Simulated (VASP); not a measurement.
# ZnBr2 (C2/m) in VASP: single point with LDA

Aim: the single point of ZnBr2 with LDA.

All numbers are computed with VASP 6.6.1; they aren't measurements. Logs are shortened: lines on timing, memory, paths and dates and some standing lists are left out, and cuts for length are marked.

## (1) The cell of the first run

It takes space group C2/m (No. 12, monoclinic). The conventional cell has a = 6.321 Å, b = 4.281 Å, c = 7.066 Å, α = 90.00°, β = 100.11°, γ = 90.00°. Within 3.2 Å of Zn (site symmetry 2/m) lie 6 Br at 2.42 to 2.86 Å. Within 3.2 Å of Br (site symmetry m) lie 3 Zn at 2.42 to 2.86 Å.

## (2) Single point, LDA

INCAR

```
  ALGO = Normal
  EDIFF = 1E-6
  ENCUT = 500
  GGA = CA
  GGA_COMPAT = F
  ISIF = 2
  ISMEAR = 0
  LASPH = T
  LCHARG = F
  LREAL = F
  LWAVE = F
  NBANDS = 20
  NELM = 120
  PREC = Accurate
  SIGMA = 0.01
```

KPOINTS

```
k-points
0
Gamma
  5 5 3
```

POSCAR

```
ZnBr2
1.0
    3.1604700000     -2.1405320000      0.0000000000
    3.1604700000      2.1405320000      0.0000000000
   -1.2406700000      0.0000000000      6.9558430000
Zn Br
1 2
Direct
    0.0000000000      0.0000000000      0.0000000000
    0.2666130000      0.2666130000      0.7916030000
    0.7333870000      0.7333870000      0.2083970000
```

Potentials or basis: VASP PAW LDA potentials, release 64 (Zn, Br).

Command:

```sh
$ cat potpaw_LDA.64/Zn/POTCAR potpaw_LDA.64/Br/POTCAR > POTCAR
$ mpirun -np 1 vasp_std > vasp.out
```

OUTCAR:

```text
EDIFF = 1E-6
   ENCUT = 500
   GGA = CA
   ISIF = 2
   ISMEAR = 0
   LASPH = T
   LREAL = F
   NELM = 120
   PREC = Accurate

 ion  position               nearest neighbor table
   1  0.000  0.000  0.000-   2 2.42   3 2.42   3 2.86   3 2.86   2 2.86   2 2.86
   2  0.267  0.267  0.792-   1 2.42   1 2.86   1 2.86
   3  0.733  0.733  0.208-   1 2.42   1 2.86   1 2.86

  LATTYP: Found a base centered monoclinic cell.
 ALAT       =     6.3209400000
 B/A-ratio  =     0.6772828092
 C/A-ratio  =     1.1178119037
 COS(beta)  =    -0.1755924679

  Lattice vectors:

 A1 = (   3.1604700000,  -2.1405320000,   0.0000000000)
 A2 = (   3.1604700000,   2.1405320000,   0.0000000000)
 A3 = (  -1.2406700000,   0.0000000000,   6.9558430000)

Analysis of symmetry for initial positions (statically):
=====================================================================
 Subroutine PRICEL returns:
 Original cell was already a primitive cell.

 Routine SETGRP: Setting up the symmetry group for a
 base centered monoclinic supercell.

 Subroutine GETGRP returns: Found  4 space group operations
 (whereof  4 operations were pure point group operations)
 out of a pool of  4 trial point group operations.

The static configuration has the point symmetry C_2h.

Analysis of symmetry for dynamics (positions and initial velocities):
=====================================================================
 Subroutine PRICEL returns:
 Original cell was already a primitive cell.

 Routine SETGRP: Setting up the symmetry group for a
 base centered monoclinic supercell.

 Subroutine GETGRP returns: Found  4 space group operations
 (whereof  4 operations were pure point group operations)
 out of a pool of  4 trial point group operations.

The dynamic configuration has the point symmetry C_2h.

 Subroutine INISYM returns: Found  4 space group operations
 (whereof  4 operations are pure point group operations),
 and found     1 'primitive' translations

----------------------------------------------------------------------------------------

                                     Primitive cell

  volume of cell :      94.1138

  direct lattice vectors                    reciprocal lattice vectors
     3.160470000 -2.140532000  0.000000000     0.158204318 -0.233586791  0.028217910
     3.160470000  2.140532000  0.000000000     0.158204318  0.233586791  0.028217910
    -1.240670000  0.000000000  6.955843000     0.000000000  0.000000000  0.143764027

  length of vectors
     3.817125602  3.817125602  7.065621975     0.283527151  0.283527151  0.143764027

  position of ions in fractional coordinates (direct lattice)
     0.000000000  0.000000000  0.000000000
     0.266613000  0.266613000  0.791603000
     0.733387000  0.733387000  0.208397000

  ion indices of the primitive-cell ions
   primitive index   ion index
                 1           1
                 2           2
                 3           3

----------------------------------------------------------------------------------------

 KPOINTS: k-points

Automatic generation of k-mesh.
 Grid dimensions read from file:
 generate k-points for:    5    5    3

 Generating k-lattice:

  Cartesian coordinates                     Fractional coordinates (reciprocal lattice)
     0.031640864 -0.046717358  0.005643582     0.200000000 -0.000000000  0.000000000
     0.031640864  0.046717358  0.005643582    -0.000000000  0.200000000  0.000000000
     0.000000000  0.000000000  0.047921342     0.000000000  0.000000000  0.333333333

  Length of vectors
     0.056705430  0.056705430  0.047921342

  Shift w.r.t. Gamma in fractional coordinates (k-lattice)
     0.000000000  0.000000000  0.000000000

 Subroutine IBZKPT returns following result:
 ===========================================

 Found     24 irreducible k-points:

 Following reciprocal coordinates:
            Coordinates               Weight
  0.000000  0.000000  0.000000      1.000000
  0.200000  0.000000 -0.000000      4.000000
  0.400000  0.000000  0.000000      4.000000
  0.200000  0.200000  0.000000      2.000000
  0.400000  0.200000  0.000000      4.000000
 -0.400000  0.200000 -0.000000      4.000000
[... 16 lines left out ...]
 -0.200000 -0.400000  0.333333      4.000000
 -0.200000 -0.200000  0.333333      2.000000
   k-points           NKPTS =     24   k-points in BZ     NKDIM =     24   number of bands    NBANDS=     20
   number of dos      NEDOS =    301   number of ions     NIONS =      3
   total plane-waves  NPLWV =  42336
   dimension x,y,z NGX =    28 NGY =   28 NGZ =   54
   dimension x,y,z NGXF=    56 NGYF=   56 NGZF=  108
   ions per type =               1   2
   NGX,Y,Z   is equivalent  to a cutoff of  12.19, 12.19, 12.71 a.u.
   NGXF,Y,Z  is equivalent  to a cutoff of  24.39, 24.39, 25.41 a.u.
 SYSTEM =  unknown system
   PREC   = accura    normal or accurate (medium, high low for compatibility)
   ISTART =      0    job   : 0-new  1-cont  2-samecut
   ICHARG =      2    charge: 1-file 2-atom 10-const
   ISPIN  =      1    spin polarized calculation?
   LNONCOLLINEAR =      F non collinear calculations
   LSORBIT =      F    spin-orbit coupling
   LASPH  =      T    aspherical Exc in radial PAW
   ENCUT  =  500.0 eV  36.75 Ry    6.06 a.u.   6.96  6.96 12.88*2*pi/ulx,y,z
   NELM   =    120;   NELMIN=  2; NELMDL= -5     # of ELM steps
   EDIFF  = 0.1E-05   stopping-criterion for ELM
   LREAL  =      F    real-space projection
   EDIFFG = 0.1E-04   stopping-criterion for IOM
   NSW    =      0    number of steps for IOM
   IBRION =     -1    ionic relax: 0-MD 1-quasi-New 2-CG
   NFREE  =      0    steps in history (QN), initial steepest desc. (CG)
   ISIF   =      2    stress and relaxation
   ISYM   =      2    0-nonsym 1-usesym 2-fastsym
   POTIM  = 0.5000    time-step for ionic-motion
   TEBEG  =    0.0;   TEEND  =   0.0 temperature during run
   PSTRESS=    0.0 pullay stress
   NELECT =      26.0000    total number of electrons
   NUPDOWN=      -1.0000    fix difference up-down
   EMIN   =  10.00;   EMAX   =-10.00  energy-range for DOS
   EFERMI =   0.00;   METHOD = LEGACY
   ISMEAR =     0;   SIGMA  =   0.01  broadening in eV -4-tet -1-fermi 0-gaus
   EFERMI_NEDOS =   21; number of points for ismear=-14 and -15
   IALGO  =     38    algorithm
   IMIX   =      4    mixing-type and parameters
     AMIX     =   0.40;   BMIX     =  1.00
     AMIX_MAG =   1.60;   BMIX_MAG =  1.00
  volume/ion in A,a.u.               =      31.37       211.70
  Fermi-wavevector in a.u.,A,eV,Ry     =   1.066223  2.014870 15.467544  1.136832
  Thomas-Fermi vector in A             =   2.201801
   LORBIT       =      0    0 simple, 1 ext, 2 COOP (PROOUT), +10 PAW based schemes
   GGA     = CA    functional components
   LHFCALC =     F    Hartree Fock is set to
   AEXX    =    0.0000 exact exchange contribution
   IVDW    =     0    specifies the selected vdW correction
   LEPSILON=     F    determine dielectric tensor
   LRPA    =     F    only Hartree local field effects (RPA)
 non-spin polarized calculation
 Gauss-broadening in eV      SIGMA  =   0.01
  energy-cutoff  :      500.00
  volume of cell :       94.11
 maximum number of plane-waves:      2411
   NGX = 13   NGY = 13   NGZ = 25

 number of electron      26.0000002 magnetization

 Free energy of the ion-electron system (eV)
  ---------------------------------------------------
  ext. energy  EPLUGINS =         0.00000000
  ---------------------------------------------------
  free energy    TOTEN  =        -8.23059585 eV

  energy without entropy =       -8.23059585  energy(sigma->0) =       -8.23059585

 E-fermi :  -1.1997     XC(G=0):  -8.2681

 val. band max:       -1.3094396129   @ k =  -0.4000  -0.0000   0.3333
 cond. band min:       1.6030163620   @ k =   0.0000   0.0000   0.0000
 fundamental gap:      2.9124559749
 Fermi energy:        -1.1996616265

 k-point     1 :       0.0000    0.0000    0.0000
  band No.  band energies     occupation
      1     -15.2066      2.00000
      2     -14.5729      2.00000
      3      -7.0206      2.00000
      4      -6.9085      2.00000
      5      -6.8524      2.00000
      6      -6.6950      2.00000
[... 12 lines left out ...]
     19       8.8715      0.00000
     20       9.7027      0.00000

 k-point     2 :       0.2000    0.0000   -0.0000
  band No.  band energies     occupation
      1     -15.0547      2.00000
      2     -14.5359      2.00000
      3      -6.9989      2.00000
      4      -6.8790      2.00000
      5      -6.7964      2.00000
      6      -6.7119      2.00000
[... 12 lines left out ...]
     19       8.2430      0.00000
     20       9.0041      0.00000

 k-point     3 :       0.4000    0.0000    0.0000
  band No.  band energies     occupation
      1     -14.7339      2.00000
      2     -14.5313      2.00000
      3      -6.9783      2.00000
      4      -6.8662      2.00000
      5      -6.7441      2.00000
      6      -6.6682      2.00000
[... 12 lines left out ...]
     19       8.1283      0.00000
     20       8.7977      0.00000

 k-point     4 :       0.2000    0.2000    0.0000
  band No.  band energies     occupation
      1     -14.9978      2.00000
      2     -14.5021      2.00000
      3      -6.9752      2.00000
      4      -6.8413      2.00000
      5      -6.7829      2.00000
      6      -6.7229      2.00000
[... 12 lines left out ...]
     19       8.6212      0.00000
     20       9.3224      0.00000

 k-point     5 :       0.4000    0.2000    0.0000
  band No.  band energies     occupation
      1     -14.7407      2.00000
      2     -14.4620      2.00000
      3      -6.9460      2.00000
      4      -6.8079      2.00000
      5      -6.7512      2.00000
      6      -6.7170      2.00000
[... 12 lines left out ...]
     19       8.0034      0.00000
     20       9.4216      0.00000
[... 353 lines left out ...]
      6      -6.6875      2.00000
[... 12 lines left out ...]
     19       8.2756      0.00000
     20       8.4983      0.00000

 k-point    22 :      -0.4000   -0.4000    0.3333
  band No.  band energies     occupation
      1     -14.6077      2.00000
      2     -14.3961      2.00000
      3      -6.9129      2.00000
      4      -6.8213      2.00000
      5      -6.7950      2.00000
      6      -6.6900      2.00000
[... 12 lines left out ...]
     19       8.2404      0.00000
     20       9.7448      0.00000

 k-point    23 :      -0.2000   -0.4000    0.3333
  band No.  band energies     occupation
      1     -14.7344      2.00000
      2     -14.4689      2.00000
      3      -6.9479      2.00000
      4      -6.8051      2.00000
      5      -6.7502      2.00000
      6      -6.7175      2.00000
[... 12 lines left out ...]
     19       8.0006      0.00000
     20       8.5001      0.00000

 k-point    24 :      -0.2000   -0.2000    0.3333
  band No.  band energies     occupation
      1     -14.9863      2.00000
      2     -14.5163      2.00000
      3      -6.9713      2.00000
      4      -6.8411      2.00000
      5      -6.7808      2.00000
      6      -6.7231      2.00000
[... 12 lines left out ...]
     19       8.4395      0.00000
     20       9.4259      0.00000

------------------------ aborting loop because EDIFF is reached ----------------------------------------

  FORCE on cell =-STRESS in cart. coord.  units (eV):
  Direction    XX          YY          ZZ          XY          YZ          ZX
  --------------------------------------------------------------------------------------
  -------------------------------------------------------------------------------------
  Total       -2.2065350     -2.6681425     -1.4620776      0.0000000      0.0000000      0.3134357
  in kB      -37.5636888    -45.4220198    -24.8901687      0.0000000      0.0000000      5.3358783
  external PRESSURE =     -35.9586258 kB  Pullay stress =       0.0000000 kB

 VOLUME and BASIS-vectors are now :
 -----------------------------------------------------------------------------
  energy-cutoff  :      500.00
  volume of cell :       94.11
      direct lattice vectors                 reciprocal lattice vectors
     3.160470000 -2.140532000  0.000000000     0.158204318 -0.233586791  0.028217910
     3.160470000  2.140532000  0.000000000     0.158204318  0.233586791  0.028217910
    -1.240670000  0.000000000  6.955843000     0.000000000  0.000000000  0.143764027

 POSITION                                       TOTAL-FORCE (eV/Angst)
 -----------------------------------------------------------------------------------
      0.00000      0.00000      0.00000         0.000000      0.000000      0.000000
      0.70313      0.00000      5.50627        -0.110017      0.000000      0.375263
      4.37714      0.00000      1.44958         0.110017      0.000000     -0.375263
 -----------------------------------------------------------------------------------
    total drift:                                0.000000      0.000000     -0.000000

  FREE ENERGIE OF THE ION-ELECTRON SYSTEM (eV)
  ---------------------------------------------------
  free  energy   TOTEN  =        -8.2305958461 eV

  energy  without entropy=       -8.2305958461  energy(sigma->0) =       -8.23059585
```

It took 41 s on 1 thread of Intel Xeon 8259CL, shared host; peak memory 0.18 GiB.

What came out:

```yaml
Free_energy: -8.2306 eV
Pressure: -3.6 GPa
Largest_force: 0.391 eV/Å
Band_gap_on_the_k_mesh: 2.91 eV (least direct gap 2.96 eV)
```

Forces on the atoms (eV/Å):
```
Zn   0.000  0.000  0.000
Br  -0.110  0.000  0.375
Br   0.110  0.000 -0.375
```

Stress tensor (GPa, compression positive):
```
-3.76  0.00  0.53
 0.00 -4.54  0.00
 0.53  0.00 -2.49
```

Levels at points of the mesh, in eV from the valence-band top:
```tsv
k point	band 9	band 10	band 11	band 12	band 13	band 14	band 15	band 16	band 17	band 18
(0.00, 0.00, 0.00)	-0.88	-0.42	-0.22	-0.10	-0.05	2.91	4.93	6.42	8.12	9.08
```

Caveat: the cell stands under tension. A k mesh can miss the band edges.
